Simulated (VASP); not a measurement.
Here is a VASP 6.6.1 calculation.

POSCAR

```
BN
1.0
   -0.0383525408      1.8048254497      1.8048254497
    1.8048254497     -0.0383525408      1.8048254497
    1.7664729089      1.7664729089      0.0000000000
B N
1 1
Direct
   -0.0001979871     -0.0001979871      0.0001979871
    0.2501979871      0.2501979871      0.2498020129
```

File INCAR.step1:

```
SYSTEM = BN
PREC = Accurate
ENCUT = 520
EDIFF = 1E-5
ISMEAR = 0
SIGMA = 0.01
LREAL = .False.
LASPH = .True.
NELM = 60
ALGO = Normal
ISIF = 2
LWAVE = .True.
LCHARG = .False.
NBANDS = 11
GGA = PE
```

The input INCAR.step2:

```
SYSTEM = BN
PREC = Accurate
ENCUT = 520
EDIFF = 1E-6
ISMEAR = 0
SIGMA = 0.01
LREAL = .False.
LASPH = .True.
NELM = 60
ALGO = Normal
ISIF = 2
LWAVE = .False.
LCHARG = .False.
GGA = PE
LHFCALC = .True.
HFSCREEN = 0.2079
PRECFOCK = Normal
NBANDS = 11
ISTART = 1
```

The input KPOINTS:

```
regular mesh
0
Gamma
  8 8 8
  0 0 0
```

Potentials or basis: VASP PAW PBE potentials, release 64 (B, N).

Command:

```sh
$ cat potpaw_PBE.64/B/POTCAR potpaw_PBE.64/N/POTCAR > POTCAR
$ cp INCAR.step1 INCAR
$ mpirun -np 1 vasp_std > vasp.out
$ cp INCAR.step2 INCAR
$ mpirun -np 1 vasp_std > vasp.out
```

(1) What does it give for the band gap on the k mesh?

(2) Estimate the pressure.

## Answers

(1) 5.58 eV (least direct gap 9.90 eV).

(2) -3.1 GPa.

Caveat: the cell differs from its parent crystal (shear xy strain -4.2%); the cell stands under tension; the PAW data sets were made with another functional, which shifts forces and pressure a little.

Time and hardware: the HSE06 single point behind this (2 atoms in its input) took 68 min on one MPI rank of Intel Xeon Platinum 8375C (Ice Lake). The host was shared with other jobs, which can slow a run.
